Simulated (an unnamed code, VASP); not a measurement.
Co in VASP and in the unnamed code

Contents of POSCAR:

```
Co
1.0
    2.2690279976      0.0000000000      0.0000000000
    0.0000000000      2.2690279976      0.0000000000
    0.0000000000      0.0000000000      3.7846703153
Co
2
Direct
    0.0000000000      0.0000000000      0.0000000000
    0.5000000000      0.5000000000      0.5000000000
```

File INCAR.step1:

```
SYSTEM = Co
  ALGO = Normal
  EDIFF = 1E-4
  ENCUT = 520
  GGA = PE
  ISMEAR = -1
  ISPIN = 2
  LASPH = .True.
  LCHARG = .False.
  LMAXMIX = 4
  LREAL = .False.
  LWAVE = .True.
  MAGMOM = 1.873 -1.873
  NBANDS = 20
  NELM = 150
  PREC = Accurate
  SIGMA = 0.05
```

The input INCAR.step2:

```
SYSTEM = Co
  ALGO = Normal
  EDIFF = 1E-6
  ENCUT = 520
  ISIF = 2
  ISMEAR = -1
  ISPIN = 2
  ISTART = 1
  LASPH = .True.
  LCHARG = .True.
  LELF = .True.
  LMAXMIX = 4
  LMIXTAU = .True.
  LORBIT = 11
  LREAL = .False.
  LVHAR = .True.
  LWAVE = .False.
  MAGMOM = 1.873 -1.873
  METAGGA = R2SCAN
  NBANDS = 20
  NELM = 150
  PREC = Accurate
  SIGMA = 0.05
```

KPOINTS

```
k-points
0
Gamma
  15 15 9
  0 0 0
```

Input for the unnamed code:

```yaml
crystal:
  lattice:
    - [2.2690279976, 0.0, 0.0]
    - [0.0, 2.2690279976, 0.0]
    - [0.0, 0.0, 3.7846703153]
  atoms:
    - { symbol: Co, position: [0.0, 0.0, 0.0], spin: 1.873 }
    - { symbol: Co, position: [0.5, 0.5, 0.5], spin: -1.873 }
hamiltonian:
  xc: r2scan
  pseudopotentials:
    kind: paw
    paw:
      Co: "pseudopotentials/Co.paw"
basis:
  ecutwfc: 500
  fft_grid_basis: typed
kpoints:
  mp_grid: { grid: [15, 15, 9], shift: [0, 0, 0] }
magnetization:
  spin_polarized: true
scf:
  occupations: { method: fermi_dirac, width: 0.05 }
  lower_state_search: "off"
output:
  stress: true
  write_density: true
  write_potential: true
  elf: true
  volumetric_format: npy
```

Alike in both runs: task single point; functional r2SCAN; k mesh 15 × 15 × 9; occupations fermi-dirac, width 0.05 eV; collinear spin.

|  | VASP | unnamed code |
| --- | --- | --- |
| version | VASP 6.6.1 | unnamed code |
| potentials or method | VASP PAW PBE potentials, release 64 (Co) | plane waves (500 eV) with PAW, scalar-relativistic |
| plane-wave cutoff (eV) | 520 | 500 |
| valence electrons in the cell | 18 | 34 |

|  | VASP | unnamed code | unnamed code less VASP |
| --- | --- | --- | --- |
| net moment per atom (μB) | 0.00 | 0.00 | 0.000 |
| size of the moment on the site where the two differ most (μB) | 1.70 | 1.67 | -0.024 |

VASP's potentials were made for PBE, not for r2SCAN. Site moments also hang on the region over which each program counts them. The functional is the same, so the differences come from potentials, cutoffs and numerics. VASP's potentials hold 18 valence electrons a cell and the unnamed code's 34, so a difference there can come from the potentials and not from the codes. The unnamed code's warnings: stability check not made.

Run times:

|  | VASP | unnamed code |
| --- | --- | --- |
| wall time | not given | 29 s |
| run on | 1 core | 1 thread |
| processor | Intel Xeon 8259CL | Intel Xeon Platinum 8259CL (Skylake/Cascade Lake) |
| launch command | `mpirun -np 1 vasp_std > vasp.out` | `dft run input.yaml --threads 1 --pin off --max-ram 3584MiB --backend cpu --events-out ev --progress --plain --runs-dir out` |

Each time is that of a single run on a host shared with other jobs, which can slow it. A run may also have computed things that aren't shown. The unnamed code was a development build. These times show the scale of the cost.
